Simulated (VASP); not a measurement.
# In3Sb (P1) in VASP: further runs

The runs below take In3Sb through single point, with r2SCAN.

Program: VASP 6.6.1. These are calculated values, not measurements. Logs are shortened: lines on timing, memory, paths and dates and some standing lists are left out, and cuts for length are marked.

**1. The cell of the first run**

The typed cell holds 4 atoms: a = 4.898 Å, b = 4.807 Å, c = 4.794 Å, α = 88.91°, β = 90.82°, γ = 91.78°.

**2. Single point, r2SCAN**

Input file POSCAR:

```
In3Sb
1.0
    4.8969391272     -0.0751813922     -0.0345111175
   -0.0751813922      4.8059213716      0.0455972522
   -0.0345111175      0.0455972522      4.7934012415
In Sb
3 1
Direct
    0.4788969500      0.5217821267      0.0252955946
    0.5199644772     -0.0153039979      0.4810802604
   -0.0029877162      0.5010716015      0.4953692145
    0.0046760719     -0.0019076515     -0.0200878749
```

Input file INCAR.step1:

```
SYSTEM = In3Sb
ALGO = Normal
EDIFF = 1E-4
ENCUT = 520
GGA = PE
ISMEAR = 0
LASPH = .True.
LCHARG = .False.
LREAL = .False.
LWAVE = .True.
NBANDS = 30
NELM = 60
PREC = Accurate
SIGMA = 0.1
```

Input file INCAR.step2:

```
SYSTEM = In3Sb
ALGO = Normal
EDIFF = 1E-6
ENCUT = 520
ISIF = 2
ISMEAR = 0
ISTART = 1
LASPH = .True.
LCHARG = .False.
LMIXTAU = .True.
LREAL = .False.
LWAVE = .False.
METAGGA = R2SCAN
NBANDS = 30
NELM = 60
PREC = Accurate
SIGMA = 0.1
```

Input file KPOINTS:

```
k-points
0
Gamma
  1 1 1
  0 0 0
```

Potentials or basis: VASP PAW PBE potentials, release 64 (In_d, Sb).

Run with:

```bash
cat potpaw_PBE.64/In_d/POTCAR potpaw_PBE.64/Sb/POTCAR > POTCAR
cp INCAR.step1 INCAR
mpirun -np 1 vasp_gam > vasp.out
cp INCAR.step2 INCAR
mpirun -np 1 vasp_gam > vasp.out
```

OUTCAR:

```text
SYSTEM = In3Sb
   EDIFF = 1E-6
   ENCUT = 520
   ISIF = 2
   ISMEAR = 0
   ISTART = 1
   LASPH = .True.
   LREAL = .False.
   METAGGA = R2SCAN
   NELM = 60
   PREC = Accurate

 ion  position               nearest neighbor table
   1  0.479  0.522  0.025-   2 3.15   3 3.28   4 3.31   2 3.36   3 3.37   4 3.38   4 3.40   2 3.40
                             3 3.44   3 3.62   4 3.67   2 3.72
   2  0.520  0.985  0.481-   1 3.15   4 3.35   3 3.35   3 3.36   1 3.36   4 3.40   1 3.40   3 3.41
                             4 3.46   4 3.50   3 3.62   1 3.72
   3  0.997  0.501  0.495-   1 3.28   4 3.32   2 3.35   2 3.36   4 3.36   1 3.37   4 3.40   2 3.41
                             1 3.44   4 3.49   1 3.62   2 3.62
   4  0.005  0.998  0.980-   1 3.31   3 3.32   2 3.35   3 3.36   1 3.38   1 3.40   2 3.40   3 3.40
                             2 3.46   3 3.49   2 3.50   1 3.67

  LATTYP: Found a triclinic cell.
 ALAT       =     4.7937423365
 B/A-ratio  =     1.4398680871
 C/A-ratio  =     1.7304714129
 COS(alpha) =     0.0028721731
 COS(beta)  =     0.5804533938
 COS(gamma) =     0.7047187561

  Lattice vectors:

 A1 = (   0.0345111175,  -0.0455972522,  -4.7934012415)
 A2 = (   4.9314502447,  -0.1207786444,  -4.8279123590)
 A3 = (  -4.7872466175,  -4.7763372316,  -4.8044873762)

Analysis of symmetry for initial positions (statically):
=====================================================================
 Subroutine PRICEL returns:
 Original cell was already a primitive cell.

 Routine SETGRP: Setting up the symmetry group for a
 triclinic supercell.

 Subroutine GETGRP returns: Found  1 space group operations
 (whereof  1 operations were pure point group operations)
 out of a pool of  2 trial point group operations.

The static configuration has the point symmetry C_1 .

Analysis of symmetry for dynamics (positions and initial velocities):
=====================================================================
 Subroutine PRICEL returns:
 Original cell was already a primitive cell.

 Routine SETGRP: Setting up the symmetry group for a
 triclinic supercell.

 Subroutine GETGRP returns: Found  1 space group operations
 (whereof  1 operations were pure point group operations)
 out of a pool of  2 trial point group operations.

The dynamic configuration has the point symmetry C_1 .

 Subroutine INISYM returns: Found  1 space group operations
 (whereof  1 operations are pure point group operations),
 and found     1 'primitive' translations
[... 73 lines left out ...]
   ENCUT  =  520.0 eV  38.22 Ry    6.18 a.u.   9.11  8.94  8.91*2*pi/ulx,y,z
   NELM   =     60;   NELMIN=  2; NELMDL=  0     # of ELM steps
   EDIFF  = 0.1E-05   stopping-criterion for ELM
   LREAL  =      F    real-space projection
   EDIFFG = 0.1E-04   stopping-criterion for IOM
   NSW    =      0    number of steps for IOM
   IBRION =     -1    ionic relax: 0-MD 1-quasi-New 2-CG
   NFREE  =      0    steps in history (QN), initial steepest desc. (CG)
   ISIF   =      2    stress and relaxation
   ISYM   =      2    0-nonsym 1-usesym 2-fastsym
   POTIM  = 0.5000    time-step for ionic-motion
   TEBEG  =    0.0;   TEEND  =   0.0 temperature during run
   PSTRESS=    0.0 pullay stress
   NELECT =      44.0000    total number of electrons
   NUPDOWN=      -1.0000    fix difference up-down
   EMIN   =  10.00;   EMAX   =-10.00  energy-range for DOS
   EFERMI =   0.00;   METHOD = LEGACY
   ISMEAR =     0;   SIGMA  =   0.10  broadening in eV -4-tet -1-fermi 0-gaus
   EFERMI_NEDOS =   21; number of points for ismear=-14 and -15
   IALGO  =     38    algorithm
   IMIX   =      4    mixing-type and parameters
     AMIX     =   0.40;   BMIX     =  1.00
     AMIX_MAG =   1.60;   BMIX_MAG =  1.00
  volume/ion in A,a.u.               =      28.19       190.25
  Fermi-wavevector in a.u.,A,eV,Ry     =   1.196278  2.260638 19.471050  1.431082
  Thomas-Fermi vector in A             =   2.332223
   LORBIT       =      0    0 simple, 1 ext, 2 COOP (PROOUT), +10 PAW based schemes
   METAGGA = R2SCAN    functional components
   LHFCALC =     F    Hartree Fock is set to
   AEXX    =    0.0000 exact exchange contribution
   IVDW    =     0    specifies the selected vdW correction
   LEPSILON=     F    determine dielectric tensor
   LRPA    =     F    only Hartree local field effects (RPA)
 non-spin polarized calculation
 Gauss-broadening in eV      SIGMA  =   0.10
  energy-cutoff  :      520.00
  volume of cell :      112.77
 maximum number of plane-waves:      1514
   NGX = 19   NGY = 17   NGZ = 17

 number of electron      44.0000011 magnetization

 Free energy of the ion-electron system (eV)
  ---------------------------------------------------
  ext. energy  EPLUGINS =         0.00000000
  ---------------------------------------------------
  free energy    TOTEN  =       -92.95603260 eV

  energy without entropy =      -92.95603260  energy(sigma->0) =      -92.95603260

 E-fermi :   5.4254     XC(G=0): -10.5009

 val. band max:        4.9263198554   @ k =   0.0000   0.0000   0.0000
 cond. band min:       8.9962890225   @ k =   0.0000   0.0000   0.0000
 fundamental gap:      4.0699691671
 Fermi energy:         5.4254405876

 k-point     1 :       0.0000    0.0000    0.0000
  band No.  band energies     occupation
      1      -8.1806      2.00000
      2      -8.1682      2.00000
      3      -8.1173      2.00000
      4      -8.1095      2.00000
      5      -7.9294      2.00000
      6      -7.8849      2.00000
[... 22 lines left out ...]
     29      13.1289      0.00000
     30      13.3441      0.00000

------------------------ aborting loop because EDIFF is reached ----------------------------------------

  FORCE on cell =-STRESS in cart. coord.  units (eV):
  Direction    XX          YY          ZZ          XY          YZ          ZX
  --------------------------------------------------------------------------------------
  -------------------------------------------------------------------------------------
  Total        2.4127213      4.3406861      4.0007388      0.8402171     -0.5077998      0.5749018
  in kB       34.2797178     61.6720618     56.8421223     11.9377263     -7.2147718      8.1681517
  external PRESSURE =      50.9313006 kB  Pullay stress =       0.0000000 kB

 VOLUME and BASIS-vectors are now :
 -----------------------------------------------------------------------------
  energy-cutoff  :      520.00
  volume of cell :      112.77
      direct lattice vectors                 reciprocal lattice vectors
     4.896939127 -0.075181392 -0.034511118     0.204268196  0.003181802  0.001440406
    -0.075181392  4.805921372  0.045597252     0.003181802  0.208144989 -0.001957072
    -0.034511118  0.045597252  4.793401241     0.001440406 -0.001957072  0.208649119

 POSITION                                       TOTAL-FORCE (eV/Angst)
 -----------------------------------------------------------------------------------
      2.30503      2.47279      0.12852         0.307948     -0.327129     -0.998578
      2.45560      4.71522      2.33297        -0.342996      0.474595      0.338898
      4.82754      2.35574      2.36294         0.122103      0.079455      0.025321
     -0.08596      4.84108      4.74246        -0.087055     -0.226921      0.634358
 -----------------------------------------------------------------------------------
    total drift:                                0.000154      0.000258      0.002286

  FREE ENERGIE OF THE ION-ELECTRON SYSTEM (eV)
  ---------------------------------------------------
  free  energy   TOTEN  =       -92.9560326009 eV

  energy  without entropy=      -92.9560326009  energy(sigma->0) =      -92.95603260
```

OUTCAR.step1:

```text
SYSTEM = In3Sb
   EDIFF = 1E-4
   ENCUT = 520
   GGA = PE
   ISMEAR = 0
[... 244 lines left out ...]
      2.30503      2.47279      0.12852         0.347866     -0.370739     -1.031732
      2.45560      4.71522      2.33297        -0.377136      0.497747      0.361393
      4.82754      2.35574      2.36294         0.121528      0.077873      0.022958
     -0.08596      4.84108      4.74246        -0.092259     -0.204881      0.647381
 -----------------------------------------------------------------------------------
    total drift:                               -0.001235     -0.002338      0.004569

  FREE ENERGIE OF THE ION-ELECTRON SYSTEM (eV)
  ---------------------------------------------------
  free  energy   TOTEN  =       -11.4565006562 eV

  energy  without entropy=      -11.4565006562  energy(sigma->0) =      -11.45650066
```

OSZICAR.step1:

```text
N       E                     dE             d eps       ncg     rms          rms(c)
DAV:   1     0.463282554280E+03    0.46328E+03   -0.20644E+04    60   0.221E+03
DAV:   2     0.461864599949E+02   -0.41710E+03   -0.39582E+03    60   0.475E+02
DAV:   3    -0.845825088559E+01   -0.54645E+02   -0.53948E+02    66   0.179E+02
DAV:   4    -0.114731047868E+02   -0.30149E+01   -0.30034E+01    88   0.401E+01
DAV:   5    -0.115406149027E+02   -0.67510E-01   -0.67506E-01    90   0.596E+00    0.386E+00
DAV:   6    -0.114717079696E+02    0.68907E-01   -0.12316E-01    72   0.325E+00    0.225E+00
DAV:   7    -0.114559574316E+02    0.15751E-01   -0.72178E-02    88   0.203E+00    0.416E-01
DAV:   8    -0.114561200690E+02   -0.16264E-03   -0.75843E-03    72   0.925E-01    0.204E-01
DAV:   9    -0.114564360313E+02   -0.31596E-03   -0.11802E-03    72   0.298E-01    0.812E-02
DAV:  10    -0.114565006562E+02   -0.64625E-04   -0.11395E-04    56   0.118E-01
   1 F= -.11456501E+02 E0= -.11456501E+02  d E =-.504837E-12
```

Wall time 18 s (1 thread of AMD EPYC 9R45 (Zen 5), shared host); peak memory 0.18 GiB.

Results:

- Free energy: -92.9560 eV
- Pressure: 5.1 GPa
- Largest force: 1.095 eV/Å
- Band gap on the k mesh: 4.07 eV

Forces on the atoms (eV/Å):
```
In   0.308 -0.327 -0.999
In  -0.343  0.475  0.339
In   0.122  0.079  0.025
Sb  -0.087 -0.227  0.634
```

Caveat: the k points lie up to 1.31 Å⁻¹ apart; the PAW data sets were made with another functional, which shifts forces and pressure a little; spin-orbit coupling is left out, which moves the levels of the heavy elements. A k mesh can miss the band edges.

**3. Single point, r2SCAN**

POSCAR is that of step 2.

Input file INCAR.step1:

```
SYSTEM = In3Sb
PREC     = Accurate       ! precision mode
ENCUT    = 520            ! plane-wave cutoff, eV
ISMEAR   = 0              ! smearing method
SIGMA    = 0.1            ! smearing width, eV
LREAL    = .False.        ! projectors in reciprocal space
LASPH    = .True.         ! aspherical terms in the spheres
NELM     = 80             ! most SCF steps
NBANDS   = 30             ! bands
GGA      = PE             ! functional
ALGO     = Normal         ! electronic algorithm
EDIFF    = 1E-4           ! SCF threshold, eV
LWAVE    = .True.         ! write WAVECAR
LCHARG   = .False.        ! write CHGCAR
```

Input file INCAR.step2:

```
SYSTEM = In3Sb
PREC     = Accurate       ! precision mode
ENCUT    = 520            ! plane-wave cutoff, eV
EDIFF    = 1E-6           ! SCF threshold, eV
ISMEAR   = 0              ! smearing method
SIGMA    = 0.1            ! smearing width, eV
LREAL    = .False.        ! projectors in reciprocal space
LASPH    = .True.         ! aspherical terms in the spheres
NELM     = 80             ! most SCF steps
ALGO     = Normal         ! electronic algorithm
ISIF     = 2              ! what is computed and relaxed
LWAVE    = .False.        ! write WAVECAR
LCHARG   = .False.        ! write CHGCAR
METAGGA  = R2SCAN         ! meta-GGA
LMIXTAU  = .True.       
NBANDS   = 30             ! bands
ISTART   = 1
```

Input file KPOINTS:

```
Automatic mesh
0
Gamma
  2 2 2
  0 0 0
```

Potentials or basis: VASP PAW PBE potentials, release 64 (In_d, Sb).

Run with:

```bash
cat potpaw_PBE.64/In_d/POTCAR potpaw_PBE.64/Sb/POTCAR > POTCAR
cp INCAR.step1 INCAR
mpirun -np 1 vasp_std > vasp.out
cp INCAR.step2 INCAR
mpirun -np 1 vasp_std > vasp.out
```

Wall time 58 s (1 thread of AMD EPYC 9R45 (Zen 5), shared host); peak memory 0.2 GiB.

It converged, with:

* Free energy: -91.9754 eV
* Pressure: -0.6 GPa
* Largest force: 0.757 eV/Å
* Band gap on the k mesh: zero (band 22 reaches 7.36 eV, above the bottom of band 23 at 3.81 eV)

Forces on the atoms (eV/Å):
```
In  -0.177  0.080  0.306
In   0.102  0.011  0.188
In  -0.037 -0.179  0.248
Sb   0.112  0.087 -0.743
```

Stress tensor (GPa, compression positive):
```
 0.86 -0.01 -0.03
-0.01 -1.37  0.49
-0.03  0.49 -1.15
```

Levels at points of the mesh, in eV from the Fermi level:
```csv
k point,band 18,band 19,band 20,band 21,band 22,band 23,band 24,band 25,band 26,band 27
"(0.00, 0.00, 0.00)",-3.37,-3.20,-3.05,-2.44,-2.09,2.01,2.35,2.45,3.88,4.03
"(0.50, 0.00, 0.00)",-4.00,-2.05,-1.79,-1.51,-0.42,-0.30,0.35,1.33,4.27,4.55
"(0.00, 0.50, 0.00)",-4.03,-2.11,-1.75,-1.71,-0.62,-0.31,0.45,1.28,4.19,4.70
"(0.50, 0.50, 0.00)",-6.23,-5.80,-0.83,0.00,0.39,0.48,1.04,1.57,1.70,2.27
"(0.00, 0.00, 0.50)",-3.97,-2.02,-1.79,-1.63,-0.60,-0.30,0.17,1.18,4.25,4.72
"(0.50, 0.00, 0.50)",-6.29,-5.81,-0.90,0.01,0.34,0.46,1.09,1.55,1.78,2.22
"(0.00, 0.50, 0.50)",-6.24,-5.83,-0.93,-0.25,0.10,0.29,1.17,1.33,1.58,1.91
"(0.50, 0.50, 0.50)",-4.85,-4.62,-4.22,-4.15,-3.97,-3.16,5.23,5.54,5.66,7.81
```

Caveat: the k points lie up to 0.66 Å⁻¹ apart; the PAW data sets were made with another functional, which shifts forces and pressure a little; spin-orbit coupling is left out, which moves the levels of the heavy elements.
